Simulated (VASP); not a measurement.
# Al8N7 (a cell with a defect) in VASP: a series of runs

The runs below take Al8N7 (a cell with a defect) through single point, with PBE.

Program: VASP 6.6.1. These are calculated values, not measurements. Logs are shortened: lines on timing, memory, paths and dates and some standing lists are left out, and cuts for length are marked.

## (1) The cell of the first run

The cell holds a defect, 15 atoms: a = 6.162 Å, b = 5.336 Å, c = 5.031 Å, α = 90.00°, β = 90.00°, γ = 90.00°.

## (2) Single point, PBE, collinear spin, zero start

INCAR reads:

```
  PREC = Accurate
  ENCUT = 520
  EDIFF = 1E-6
  ISMEAR = 0
  SIGMA = 0.05
  LREAL = F
  LASPH = T
  NELM = 200
  ALGO = Normal
  ISIF = 2
  LWAVE = F
  LCHARG = T
  ISPIN = 2
  MAGMOM = 0 0 0 0 0 0 0 0 0 0 0 0 0 0 0
  LORBIT = 11
  GGA = PE
  LELF = T
  LVHAR = T
  NBANDS = 46
  GGA_COMPAT = F
```

KPOINTS reads:

```
regular mesh
0
Gamma
  1 1 1
```

POSCAR reads:

```
Al8N7
1.0
   -3.0810000000     -5.3364490000      0.0000000000
    4.6215000000     -2.6682240000      0.0000000000
    0.0000000000      0.0000000000      5.0310000000
Al N
8 7
Direct
    0.4875003312      0.3428251694      0.0078543033
    0.5170405283      0.6862349600      0.4921771020
    0.2216842811      0.8445089841      0.0197050288
    0.2613226909      0.1661272770      0.5234899622
   -0.0183567019      0.3370094128      0.0377529318
    0.0070665422      0.6613173248      0.4736440072
    0.7366492806      0.8340591656     -0.0809437488
    0.7417245885      0.1662913464      0.5091848539
    0.5084231689      0.3505214288      0.3807034387
    0.4752168667      0.6733030761      0.8693963427
    0.2656007171      0.8434289320      0.3895982906
    0.2331089301      0.1816489481      0.9006960843
    0.0021234414      0.2990335006      0.4196718346
   -0.0593029779      0.6828652007      1.1081047505
    0.7376484705      0.1738450584      0.8890520771
```

Potentials or basis: VASP PAW PBE potentials, release 64 (Al, N).

On the command line:

```console
$ cat potpaw_PBE.64/Al/POTCAR potpaw_PBE.64/N/POTCAR > POTCAR
$ mpirun -np 1 vasp_gam > vasp.out
```

OUTCAR:

```text
PREC = Accurate
   ENCUT = 520
   EDIFF = 1E-6
   ISMEAR = 0
   LREAL = F
   LASPH = T
   NELM = 200
   ISIF = 2
   ISPIN = 2
   LORBIT = 11
   GGA = PE

 ion  position               nearest neighbor table
   1  0.488  0.343  0.008-  12 1.87   9 1.88  15 1.88  10 1.90   4 2.96   5 3.05   2 3.05   7 3.07
                             4 3.09   8 3.10   8 3.11   5 3.12   3 3.12   3 3.14   7 3.15   2 3.18
   2  0.517  0.686  0.492-  11 1.84   9 1.88  10 1.92   7 2.66   8 2.91   4 3.01   6 3.02   1 3.05
                             8 3.10   3 3.11   6 3.15   1 3.18   4 3.20   7 3.28   3 3.33
   3  0.222  0.845  0.020-  11 1.88  12 1.90  10 1.96  14 1.98   6 2.81   5 3.02   7 3.03   4 3.04
                             4 3.07   5 3.09   2 3.11   1 3.12   1 3.14   6 3.20   7 3.21   2 3.33
   4  0.261  0.166  0.523-  13 1.82  11 1.85  12 1.91   9 1.95   8 2.96   1 2.96   2 3.01   3 3.04
                             3 3.07   6 3.08   1 3.09   5 3.13   6 3.13   2 3.20   8 3.20   5 3.24
   5  0.982  0.337  0.038-  12 1.89  15 1.89  14 1.90  13 1.94   6 2.80   8 2.94   3 3.02   1 3.05
                             3 3.09   7 3.11   1 3.12   4 3.13   7 3.14   8 3.18   4 3.24   6 3.33
   6  0.007  0.661  0.474-  14 1.89  11 1.91  13 1.95   5 2.80   3 2.81   7 2.94   2 3.02   4 3.08
                             8 3.11   4 3.13   2 3.15   8 3.16   3 3.20   5 3.33
   7  0.737  0.834  0.919-  14 1.77  15 1.82  10 1.84   2 2.66   8 2.72   6 2.94   3 3.03   1 3.07
                             5 3.11   5 3.14   1 3.15   3 3.21   2 3.28
   8  0.742  0.166  0.509-  13 1.81   9 1.86  15 1.91   7 2.72   2 2.91   5 2.94   4 2.96   2 3.10
                             1 3.10   6 3.11   1 3.11   6 3.16   5 3.18   4 3.20
   9  0.508  0.351  0.381-   8 1.86   2 1.88   1 1.88   4 1.95
  10  0.475  0.673  0.869-   7 1.84   1 1.90   2 1.92   3 1.96
  11  0.266  0.843  0.390-   2 1.84   4 1.85   3 1.88   6 1.91
  12  0.233  0.182  0.901-   1 1.87   5 1.89   3 1.90   4 1.91
  13  0.002  0.299  0.420-   8 1.81   4 1.82   5 1.94   6 1.95
  14  0.941  0.683  0.108-   7 1.77   6 1.89   5 1.90   3 1.98
  15  0.738  0.174  0.889-   7 1.82   1 1.88   5 1.89   8 1.91

  LATTYP: Found a simple orthorhombic cell.
 ALAT       =     5.0310000000
 B/A-ratio  =     1.0607132585
 C/A-ratio  =     1.2248062811

  Lattice vectors:

 A1 = (   0.0000000000,   0.0000000000,  -5.0310000000)
 A2 = (   4.6215000000,  -2.6682240000,   0.0000000000)
 A3 = (  -3.0810000000,  -5.3364490000,   0.0000000000)

Analysis of symmetry for initial positions (statically):
=====================================================================
 Subroutine PRICEL returns:
 Original cell was already a primitive cell.

 Routine SETGRP: Setting up the symmetry group for a
 simple orthorhombic supercell.

 Subroutine GETGRP returns: Found  1 space group operations
 (whereof  1 operations were pure point group operations)
 out of a pool of  8 trial point group operations.

The static configuration has the point symmetry C_1 .

Analysis of symmetry for dynamics (positions and initial velocities):
=====================================================================
 Subroutine PRICEL returns:
 Original cell was already a primitive cell.

 Routine SETGRP: Setting up the symmetry group for a
 simple orthorhombic supercell.

 Subroutine GETGRP returns: Found  1 space group operations
 (whereof  1 operations were pure point group operations)
 out of a pool of  8 trial point group operations.

The dynamic configuration has the point symmetry C_1 .

Analysis of structural, dynamic, and magnetic symmetry:
=====================================================================
 Subroutine PRICEL returns:
 Original cell was already a primitive cell.

 Routine SETGRP: Setting up the symmetry group for a
 simple orthorhombic supercell.

 Subroutine GETGRP returns: Found  1 space group operations
 (whereof  1 operations were pure point group operations)
 out of a pool of  8 trial point group operations.

The overall configuration has the point symmetry C_1 .

 Subroutine INISYM returns: Found  1 space group operations
 (whereof  1 operations are pure point group operations),
 and found     1 'primitive' translations

----------------------------------------------------------------------------------------

                                     Primitive cell

  volume of cell :     165.4354

  direct lattice vectors                    reciprocal lattice vectors
    -3.081000000 -5.336449000  0.000000000    -0.081142475 -0.140542903  0.000000000
     4.621500000 -2.668224000  0.000000000     0.162284980 -0.093695269  0.000000000
     0.000000000  0.000000000  5.031000000     0.000000000  0.000000000  0.198767641

  length of vectors
     6.162000400  5.336448404  5.031000000     0.162284962  0.187390550  0.198767641

  position of ions in fractional coordinates (direct lattice)
[... 104 lines left out ...]
  Thomas-Fermi vector in A             =   2.297534
   LORBIT       =     11    0 simple, 1 ext, 2 COOP (PROOUT), +10 PAW based schemes
   GGA     = PE    functional components
   LHFCALC =     F    Hartree Fock is set to
   AEXX    =    0.0000 exact exchange contribution
   IVDW    =     0    specifies the selected vdW correction
   LEPSILON=     F    determine dielectric tensor
   LRPA    =     F    only Hartree local field effects (RPA)
 spin polarized calculation
 Gauss-broadening in eV      SIGMA  =   0.05
  energy-cutoff  :      520.00
  volume of cell :      165.44
 maximum number of plane-waves:      2228
 NGX is ok and might be reduce to    48

 number of electron      58.9999998 magnetization       0.0000288

 number of electron      58.9999999 magnetization      -0.9994651

 Free energy of the ion-electron system (eV)
  ---------------------------------------------------
  ext. energy  EPLUGINS =         0.00000000
  ---------------------------------------------------
  free energy    TOTEN  =      -104.88692375 eV

  energy without entropy =     -104.88692375  energy(sigma->0) =     -104.88692375

 E-fermi :   8.9122     XC(G=0): -10.7613

 val. band max:        8.6688544646   @ k =   0.0000   0.0000   0.0000
 cond. band min:       9.4352627615   @ k =   0.0000   0.0000   0.0000
 fundamental gap:      0.7664082968
 Fermi energy:         8.9122338473

 spin component 1

 k-point     1 :       0.0000    0.0000    0.0000
  band No.  band energies     occupation
      1      -9.2028      1.00000
      2      -7.5645      1.00000
      3      -7.4875      1.00000
      4      -7.2039      1.00000
      5      -7.0407      1.00000
      6      -6.5998      1.00000
[... 33 lines left out ...]
     40      14.4145      0.00000
     41      14.8512      0.00000
 Fermi energy:         8.9122338473

 spin component 2

 k-point     1 :       0.0000    0.0000    0.0000
  band No.  band energies     occupation
      1      -9.2632      1.00000
      2      -7.6335      1.00000
      3      -7.5523      1.00000
      4      -7.2435      1.00000
      5      -7.0657      1.00000
      6      -6.7150      1.00000
[... 33 lines left out ...]
     40      14.3288      0.00000
     41      14.6560      0.00000
 [bands above 41 left out]

------------------------ aborting loop because EDIFF is reached ----------------------------------------

  FORCE on cell =-STRESS in cart. coord.  units (eV):
  Direction    XX          YY          ZZ          XY          YZ          ZX
  --------------------------------------------------------------------------------------
  -------------------------------------------------------------------------------------
  Total       10.9828927      4.4738566     10.7007372      5.1445316     -3.9918053     -6.4446647
  in kB      106.3650548     43.3275653    103.6324889     49.8227931    -38.6590853    -62.4140773
  external PRESSURE =      84.4417030 kB  Pullay stress =       0.0000000 kB

 VOLUME and BASIS-vectors are now :
 -----------------------------------------------------------------------------
  energy-cutoff  :      520.00
  volume of cell :      165.44
      direct lattice vectors                 reciprocal lattice vectors
    -3.081000000 -5.336449000  0.000000000    -0.081142475 -0.140542903  0.000000000
     4.621500000 -2.668224000  0.000000000     0.162284980 -0.093695269  0.000000000
     0.000000000  0.000000000  5.031000000     0.000000000  0.000000000  0.198767641

 POSITION                                       TOTAL-FORCE (eV/Angst)
 -----------------------------------------------------------------------------------
      0.08238     -3.51625      0.03951        -0.015622      0.044637      0.047551
      1.57843     -4.59019      2.47614         0.162030      0.191404      0.237193
      3.21989     -3.43635      0.09914         0.022305      0.163317      0.170272
     -0.03738     -1.83780      2.63368         0.141016      0.034366      0.053978
     -1.46695     -6.13771      0.18993        -0.182215      0.025448     -0.032955
      3.03451     -1.80225      2.38290         0.247193      0.138773     -0.165451
      1.58499     -6.15655      4.62377        -0.020923      0.089383     -0.018369
     -1.51674     -4.40188      2.56171        -0.028450      0.062738      0.019857
      0.05348     -3.64844      1.91532         0.086938     -0.088009      0.064018
      1.64753     -4.33249      4.37393         0.059541      0.050800      0.201083
      3.07959     -3.66782      1.96007         0.116145     -0.055240      0.171710
      0.12128     -1.72865      4.53140        -0.081331     -0.005133      0.045542
      1.37544     -0.80922      2.11137         0.086149      0.120210      0.064240
      0.25757     -6.84202      0.54387        -0.575373     -0.871485     -0.919206
     -1.46927     -4.40028      4.47282        -0.017402      0.098791      0.060538
 -----------------------------------------------------------------------------------
    total drift:                                0.000101      0.000161     -0.000947

  FREE ENERGIE OF THE ION-ELECTRON SYSTEM (eV)
  ---------------------------------------------------
  free  energy   TOTEN  =      -104.8869237538 eV

  energy  without entropy=     -104.8869237538  energy(sigma->0) =     -104.88692375

 total charge

# of ion       s       p       d       tot
------------------------------------------
    1        0.378   0.443   0.000   0.820
    2        0.419   0.410   0.000   0.829
    3        0.378   0.410   0.000   0.787
    4        0.376   0.446   0.000   0.823
    5        0.374   0.429   0.000   0.803
    6        0.430   0.394   0.000   0.824
    7        0.396   0.456   0.000   0.852
    8        0.389   0.441   0.000   0.830
    9        1.230   2.627   0.000   3.856
   10        1.233   2.596   0.000   3.830
   11        1.244   2.638   0.000   3.883
   12        1.213   2.648   0.000   3.861
   13        1.230   2.650   0.000   3.879
   14        1.267   2.596   0.000   3.863
   15        1.222   2.652   0.000   3.874
--------------------------------------------------
tot         11.778  21.837   0.000  33.615

 magnetization (x)

# of ion       s       p       d       tot
------------------------------------------
    1        0.000  -0.002   0.000  -0.002
    2       -0.011  -0.009   0.000  -0.020
    3        0.001  -0.001   0.000   0.000
    4        0.001   0.000   0.000   0.001
    5       -0.001   0.000   0.000  -0.001
    6       -0.027  -0.031   0.000  -0.057
    7       -0.002  -0.012   0.000  -0.013
    8       -0.029  -0.026   0.000  -0.055
    9       -0.006  -0.011   0.000  -0.017
   10        0.001  -0.001   0.000   0.000
   11       -0.005  -0.124   0.000  -0.129
   12        0.000  -0.006   0.000  -0.005
   13       -0.001  -0.054   0.000  -0.055
   14       -0.001  -0.055   0.000  -0.055
   15       -0.001  -0.004   0.000  -0.006
--------------------------------------------------
tot         -0.080  -0.334   0.000  -0.414
```

Wall time 34 s (1 thread of AMD EPYC (Zen 3), shared host); peak memory 0.26 GiB.

What came out:

* Free energy: -104.8869 eV
* Pressure: 8.4 GPa
* Largest force: 1.391 eV/Å
* Net moment: -1.00 μB per cell
* Site moments: Al -0.00, -0.02, +0.00, -0.06, -0.01 (each value once); N -0.02, +0.00, -0.13, -0.01, -0.06 (each value once) μB
* Valence electrons inside the program's atomic spheres: Al 0.82, 0.83, 0.79, 0.80, 0.85 (each value once); N 3.86, 3.83, 3.88, 3.87 (each value once)

Forces on the atoms (eV/Å):
```
Al  -0.016  0.045  0.048
Al   0.162  0.191  0.237
Al   0.022  0.163  0.170
Al   0.141  0.034  0.054
Al  -0.182  0.025 -0.033
Al   0.247  0.139 -0.165
Al  -0.021  0.089 -0.018
Al  -0.028  0.063  0.020
N    0.087 -0.088  0.064
N    0.060  0.051  0.201
N    0.116 -0.055  0.172
N   -0.081 -0.005  0.046
N    0.086  0.120  0.064
N   -0.575 -0.871 -0.919
N   -0.017  0.099  0.061
```

Caveat: the k points lie up to 1.25 Å⁻¹ apart, too coarse for converged energies, forces and pressures.

## (3) Single point, PBE, collinear spin, zero start

INCAR reads:

```
  ALGO = Normal
  EDIFF = 1E-6
  ENCUT = 520
  GGA = PE
  GGA_COMPAT = F
  ISIF = 2
  ISMEAR = 0
  ISPIN = 2
  LASPH = T
  LCHARG = T
  LELF = T
  LORBIT = 11
  LREAL = F
  LVHAR = T
  LWAVE = F
  MAGMOM = 0 0 0 0 0 0 0 0 0 0 0 0 0 0 0
  NBANDS = 46
  NELM = 200
  PREC = Accurate
  SIGMA = 0.05
```

KPOINTS reads:

```
k-points
0
Gamma
  2 2 2
```

POSCAR reads:

```
Al8N7
1.0
   -3.0810000000     -5.3364490000      0.0000000000
    4.6215000000     -2.6682240000      0.0000000000
    0.0000000000      0.0000000000      5.0310000000
Al N
8 7
Direct
    0.4880887267      0.3469908833      0.0095821904
    0.5251792977      0.6608753470      0.4837143709
    0.2357548216      0.8478060381      0.0099918505
    0.2615198432      0.1555704072      0.5216066388
   -0.0228717085      0.3639693316      0.0375088452
    0.0131831925      0.6649612498      0.4936177698
    0.7430101720      0.8411029623     -0.0942981515
    0.7592359973      0.1730524954      0.5178855098
    0.5079366268      0.3217848636      0.3850655933
    0.4721975224      0.6730495654      0.8625621149
    0.2749793389      0.8287193212      0.3791953886
    0.2324618141      0.1827460455      0.8977366329
    0.0149486143      0.3091991086      0.4063951501
   -0.1569946203      0.7028636968      1.1999252634
    0.7394581094      0.1929071590      0.8880759292
```

Potentials or basis: VASP PAW PBE potentials, release 64 (Al, N).

On the command line:

```console
$ cat potpaw_PBE.64/Al/POTCAR potpaw_PBE.64/N/POTCAR > POTCAR
$ mpirun -np 1 vasp_std > vasp.out
```

It took 1.9 min on 1 thread of Intel Xeon 8481C, shared host; peak memory 0.35 GiB.

Results (log left out):

* Free energy: -102.3948 eV
* Pressure: 6.5 GPa
* Largest force: 0.022 eV/Å
* Net moment: 0.00 μB per cell
* Valence electrons inside the program's atomic spheres: Al 0.81, 0.78, 0.83, 0.76, 0.80 (each value once); N 3.87, 3.84, 3.83, 3.89, 3.78, 3.88 (each value once)

Forces on the atoms (eV/Å):
```
Al  -0.007 -0.002  0.004
Al  -0.007  0.013  0.001
Al   0.009 -0.008 -0.001
Al   0.007 -0.007 -0.001
Al  -0.019  0.010  0.004
Al  -0.007  0.003 -0.010
Al   0.016 -0.009 -0.012
Al   0.006 -0.006 -0.007
N    0.002  0.002 -0.006
N    0.002 -0.002  0.004
N    0.001 -0.002  0.003
N    0.000 -0.004 -0.002
N    0.004 -0.001  0.005
N   -0.011  0.003  0.014
N    0.005  0.010  0.002
```

Stress tensor (GPa, compression positive):
```
 5.42  0.35 -7.31
 0.35  3.33 -3.52
-7.31 -3.52 10.63
```

Levels at points of the mesh, in eV from the Fermi level:
Spin up:
```tsv
k point	band 26	band 27	band 28	band 29	band 30	band 31	band 32	band 33
(0.00, 0.00, 0.00)	-3.02	-2.55	-1.81	-1.76	0.82	1.47	2.41	2.70
(0.50, 0.00, 0.00)	-2.74	-2.50	-1.94	-1.79	0.30	1.24	2.02	2.86
(0.00, 0.50, 0.00)	-2.55	-2.29	-2.16	-1.77	0.91	1.74	2.29	3.12
(0.50, 0.50, 0.00)	-2.77	-2.38	-2.17	-1.71	0.64	1.57	2.07	3.19
(0.00, 0.00, 0.50)	-2.81	-2.29	-1.87	-0.84	-0.25	1.73	2.49	3.23
(0.50, 0.00, 0.50)	-2.92	-2.30	-1.93	-0.82	-0.53	1.60	2.48	3.63
(0.00, 0.50, 0.50)	-2.93	-2.44	-2.24	-0.82	-0.50	1.90	2.18	2.85
(0.50, 0.50, 0.50)	-3.21	-2.46	-1.99	-0.89	-0.67	1.39	2.36	3.14
```
Spin down:
```
           k point  band 25  band 26  band 27  band 28  band 29  band 30  band 31  band 32  band 33  band 34
(0.00, 0.00, 0.00)    -3.04    -3.02    -2.55    -1.81    -1.76     0.82     1.47     2.41     2.70     3.66
(0.50, 0.00, 0.00)    -3.04    -2.74    -2.50    -1.94    -1.79     0.30     1.24     2.02     2.86     3.35
(0.00, 0.50, 0.00)    -2.74    -2.55    -2.29    -2.16    -1.77     0.91     1.74     2.29     3.12     3.47
(0.50, 0.50, 0.00)    -2.89    -2.77    -2.38    -2.17    -1.71     0.64     1.57     2.07     3.19     3.60
(0.00, 0.00, 0.50)    -2.88    -2.81    -2.29    -1.87    -0.84    -0.25     1.73     2.49     3.23     3.53
(0.50, 0.00, 0.50)    -2.97    -2.92    -2.30    -1.93    -0.82    -0.53     1.60     2.48     3.63     4.05
(0.00, 0.50, 0.50)    -3.09    -2.93    -2.44    -2.24    -0.82    -0.50     1.90     2.18     2.85     3.53
(0.50, 0.50, 0.50)    -3.29    -3.21    -2.46    -1.99    -0.89    -0.67     1.39     2.36     3.14     3.82
```

Caveat: the k points lie up to 0.62 Å⁻¹ apart; no moment was typed at the start, so none could form.
